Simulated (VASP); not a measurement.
# Al3BP4 in VASP: further runs

The runs below take Al3BP4 through single point, relaxation of cell and atoms, with PBE.

All numbers are computed with VASP 6.6.1; they aren't measurements. Logs are shortened: lines on timing, memory, paths and dates and some standing lists are left out, and cuts for length are marked.

## (1) The cell of the first run

The structure is hexagonal, space group P-62m (No. 189). Conventional cell: a = 5.651 Å, b = 5.651 Å, c = 6.058 Å, α = 90.00°, β = 90.00°, γ = 120.00°. Al (site symmetry m2m) has 4 P at 2.44 Å and 4 Al at 2.83 Å within 3.2 Å. B (site symmetry -62m) has 12 P at 3.48 Å and 12 Al at 4.14 to 4.15 Å within 4.6 Å. Within 3.3 Å of P (site symmetry 3) lie 4 P at 2.42 to 3.26 Å and 3 Al at 2.44 Å.

The cell was generated, and may not be a known phase.

## (2) Single point, PBE

The input, INCAR:

```
ALGO = Normal
EDIFF = 1E-6
ENCUT = 500
GGA = PE
GGA_COMPAT = False
ISIF = 2
ISMEAR = 0
LASPH = True
LCHARG = False
LREAL = False
LWAVE = False
NBANDS = 26
NELM = 120
PREC = Accurate
SIGMA = 0.2
```

The input, KPOINTS:

```
k-points
0
Gamma
  4 4 3
```

The input, POSCAR:

```
Al3BP4
1.0
    5.6509909867     -0.0000000033      0.0000000000
   -2.8254954905      4.8939017527      0.0000000000
    0.0000000000      0.0000000000      6.0582491684
Al B P
3 1 4
Direct
    0.4988742002      0.0000000000      0.0000000000
    0.0000000000      0.4988742002      0.0000000000
    0.5011257998      0.5011257998      0.0000000000
    0.0000000000      0.0000000000      0.5000000000
    0.3333333333      0.6666666667      0.2998726939
    0.3333333333      0.6666666667      0.7001273061
    0.6666666667      0.3333333333      0.7001273061
    0.6666666667      0.3333333333      0.2998726939
```

Potentials or basis: VASP PAW PBE potentials, release 64 (Al, B, P).

Command:

```sh
$ cat potpaw_PBE.64/Al/POTCAR potpaw_PBE.64/B/POTCAR potpaw_PBE.64/P/POTCAR > POTCAR
$ mpirun -np 1 vasp_std > vasp.out
```

OUTCAR:

```text
EDIFF = 1E-6
   ENCUT = 500
   GGA = PE
   ISIF = 2
   ISMEAR = 0
   LASPH = True
   LREAL = False
   NELM = 120
   PREC = Accurate

 ion  position               nearest neighbor table
   1  0.499  0.000  0.000-   5 2.44   6 2.44   7 2.44   8 2.44   2 2.83   2 2.83   3 2.83   3 2.83

   2  0.000  0.499  0.000-   7 2.44   8 2.44   5 2.44   6 2.44   3 2.83   3 2.83   1 2.83   1 2.83

   3  0.501  0.501  0.000-   5 2.44   6 2.44   7 2.44   8 2.44   2 2.83   2 2.83   1 2.83   1 2.83

   4  0.000  0.000  0.500-
   5  0.333  0.667  0.300-   6 2.42   2 2.44   1 2.44   3 2.44
   6  0.333  0.667  0.700-   5 2.42   2 2.44   1 2.44   3 2.44
   7  0.667  0.333  0.700-   8 2.42   2 2.44   1 2.44   3 2.44
   8  0.667  0.333  0.300-   7 2.42   2 2.44   1 2.44   3 2.44

  LATTYP: Found a hexagonal cell.
 ALAT       =     5.6509909867
 C/A-ratio  =     1.0720684536

  Lattice vectors:

 A1 = (   5.6509909867,  -0.0000000033,   0.0000000000)
 A2 = (  -2.8254954905,   4.8939017527,   0.0000000000)
 A3 = (   0.0000000000,   0.0000000000,   6.0582491684)

Analysis of symmetry for initial positions (statically):
=====================================================================
 Subroutine PRICEL returns:
 Original cell was already a primitive cell.

 Routine SETGRP: Setting up the symmetry group for a
 hexagonal supercell.

 Subroutine GETGRP returns: Found 12 space group operations
 (whereof 12 operations were pure point group operations)
 out of a pool of 24 trial point group operations.

The static configuration has the point symmetry D_3h.

Analysis of symmetry for dynamics (positions and initial velocities):
=====================================================================
 Subroutine PRICEL returns:
 Original cell was already a primitive cell.

 Routine SETGRP: Setting up the symmetry group for a
 hexagonal supercell.

 Subroutine GETGRP returns: Found 12 space group operations
 (whereof 12 operations were pure point group operations)
 out of a pool of 24 trial point group operations.

The dynamic configuration has the point symmetry D_3h.

 Subroutine INISYM returns: Found 12 space group operations
 (whereof 12 operations are pure point group operations),
 and found     1 'primitive' translations

----------------------------------------------------------------------------------------
[... 92 lines left out ...]
   IBRION =     -1    ionic relax: 0-MD 1-quasi-New 2-CG
   NFREE  =      0    steps in history (QN), initial steepest desc. (CG)
   ISIF   =      2    stress and relaxation
   ISYM   =      2    0-nonsym 1-usesym 2-fastsym
   POTIM  = 0.5000    time-step for ionic-motion
   TEBEG  =    0.0;   TEEND  =   0.0 temperature during run
   PSTRESS=    0.0 pullay stress
   NELECT =      32.0000    total number of electrons
   NUPDOWN=      -1.0000    fix difference up-down
   EMIN   =  10.00;   EMAX   =-10.00  energy-range for DOS
   EFERMI =   0.00;   METHOD = LEGACY
   ISMEAR =     0;   SIGMA  =   0.20  broadening in eV -4-tet -1-fermi 0-gaus
   EFERMI_NEDOS =   21; number of points for ismear=-14 and -15
   IALGO  =     38    algorithm
   IMIX   =      4    mixing-type and parameters
     AMIX     =   0.40;   BMIX     =  1.00
     AMIX_MAG =   1.60;   BMIX_MAG =  1.00
  volume/ion in A,a.u.               =      20.94       141.33
  Fermi-wavevector in a.u.,A,eV,Ry     =   0.942792  1.781618 12.093627  0.888856
  Thomas-Fermi vector in A             =   2.070436
   LORBIT       =      0    0 simple, 1 ext, 2 COOP (PROOUT), +10 PAW based schemes
   GGA     = PE    functional components
   LHFCALC =     F    Hartree Fock is set to
   AEXX    =    0.0000 exact exchange contribution
   IVDW    =     0    specifies the selected vdW correction
   LEPSILON=     F    determine dielectric tensor
   LRPA    =     F    only Hartree local field effects (RPA)
 non-spin polarized calculation
 Gauss-broadening in eV      SIGMA  =   0.20
  energy-cutoff  :      500.00
  volume of cell :      167.54
 maximum number of plane-waves:      4270
 NGX is ok and might be reduce to    42

 number of electron      31.9999997 magnetization

 Free energy of the ion-electron system (eV)
  ---------------------------------------------------
  ext. energy  EPLUGINS =         0.00000000
  ---------------------------------------------------
  free energy    TOTEN  =       -32.51791999 eV

  energy without entropy =      -32.46577566  energy(sigma->0) =      -32.49184782

 E-fermi :   4.4953     XC(G=0):  -9.0671

 val. band max:        4.4833104959   @ k =   0.5000  -0.0000   0.0000
 cond. band min:       4.5192894060   @ k =   0.0000   0.0000   0.3333
 fundamental gap:      0.0359789101
 Fermi energy:         4.4953078673

 k-point     1 :       0.0000    0.0000    0.0000
  band No.  band energies     occupation
      1      -8.3822      2.00000
      2      -6.2041      2.00000
      3      -5.6251      2.00000
      4      -3.5547      2.00000
      5      -3.2032      2.00000
      6      -1.0437      2.00000
[... 221 lines left out ...]
     25       8.9847      0.00000
     26       9.2061      0.00000

------------------------ aborting loop because EDIFF is reached ----------------------------------------

  FORCE on cell =-STRESS in cart. coord.  units (eV):
  Direction    XX          YY          ZZ          XY          YZ          ZX
  --------------------------------------------------------------------------------------
  -------------------------------------------------------------------------------------
  Total        0.5827734      0.5827734     -0.1810189     -0.0000000      0.0000000      0.0000000
  in kB        5.5729264      5.5729264     -1.7310419     -0.0000000      0.0000000      0.0000000
  external PRESSURE =       3.1382703 kB  Pullay stress =       0.0000000 kB

 VOLUME and BASIS-vectors are now :
 -----------------------------------------------------------------------------
  energy-cutoff  :      500.00
  volume of cell :      167.54
      direct lattice vectors                 reciprocal lattice vectors
     5.650990987 -0.000000003  0.000000000     0.176960112  0.102167968  0.000000000
    -2.825495490  4.893901753  0.000000000     0.000000000  0.204335937  0.000000000
     0.000000000  0.000000000  6.058249168     0.000000000  0.000000000  0.165064191

 POSITION                                       TOTAL-FORCE (eV/Angst)
 -----------------------------------------------------------------------------------
      2.81913     -0.00000      0.00000         0.001441     -0.000000     -0.000000
     -1.40957      2.44144      0.00000        -0.000721      0.001248      0.000000
      1.41593      2.45246      0.00000        -0.000721     -0.001248      0.000000
      0.00000      0.00000      3.02912         0.000000      0.000000      0.000000
      0.00000      3.26260      1.81670         0.000000      0.000000      0.034222
      0.00000      3.26260      4.24155         0.000000      0.000000     -0.034222
      2.82550      1.63130      4.24155         0.000000      0.000000     -0.034222
      2.82550      1.63130      1.81670         0.000000      0.000000      0.034222
 -----------------------------------------------------------------------------------
    total drift:                               -0.000000     -0.000000      0.000000

  FREE ENERGIE OF THE ION-ELECTRON SYSTEM (eV)
  ---------------------------------------------------
  free  energy   TOTEN  =       -32.5179199866 eV

  energy  without entropy=      -32.4657756612  energy(sigma->0) =      -32.49184782
```

stdout:

```text
POSCAR found type information on POSCAR AlB P
 POSCAR found :  3 types and       8 ions
 scaLAPACK will be used
 LDA part: xc-table for (Slater+PW92), standard interpolation
 POSCAR, INCAR and KPOINTS ok, starting setup
 FFT: planning ... GRIDC
 FFT: planning ... GRID_SOFT
 FFT: planning ... GRID
 WAVECAR not read
 entering main loop
```

Run time: 58 s. Hardware: 1 thread of Intel Xeon 8481C, shared host; peak memory 0.28 GiB.

What came out:

| Quantity | Value |
| --- | --- |
| Free energy | -32.5179 eV |
| Pressure | 0.3 GPa |
| Largest force | 0.034 eV/Å |
| Band gap on the k mesh | zero (bands 16 and 17 overlap by 0.88 eV) |

Forces in eV/Å, atoms in the order of the input:
```
Al   0.001  0.000  0.000
Al  -0.001  0.001  0.000
Al  -0.001 -0.001  0.000
B    0.000  0.000  0.000
P    0.000  0.000  0.034
P    0.000  0.000 -0.034
P    0.000  0.000 -0.034
P    0.000  0.000  0.034
```

Stress tensor (GPa, compression positive):
```
 0.56  0.00  0.00
 0.00  0.56  0.00
 0.00  0.00 -0.17
```

Levels at points of the mesh, in eV from the Fermi level:
| k point | band 13 | band 14 | band 15 | band 16 | band 17 | band 18 | band 19 | band 20 |
| --- | --- | --- | --- | --- | --- | --- | --- | --- |
| (0.00, 0.00, 0.00) | -2.81 | 0.09 | 0.09 | 0.54 | 0.65 | 0.65 | 0.80 | 0.80 |
| (0.50, 0.00, 0.00) | -1.13 | -0.54 | -0.01 | 0.04 | 1.04 | 1.08 | 1.11 | 1.23 |

(Continued in part 2 of 2.)

The gap in the log of VASP goes by the Fermi energy; the results here count the filled bands.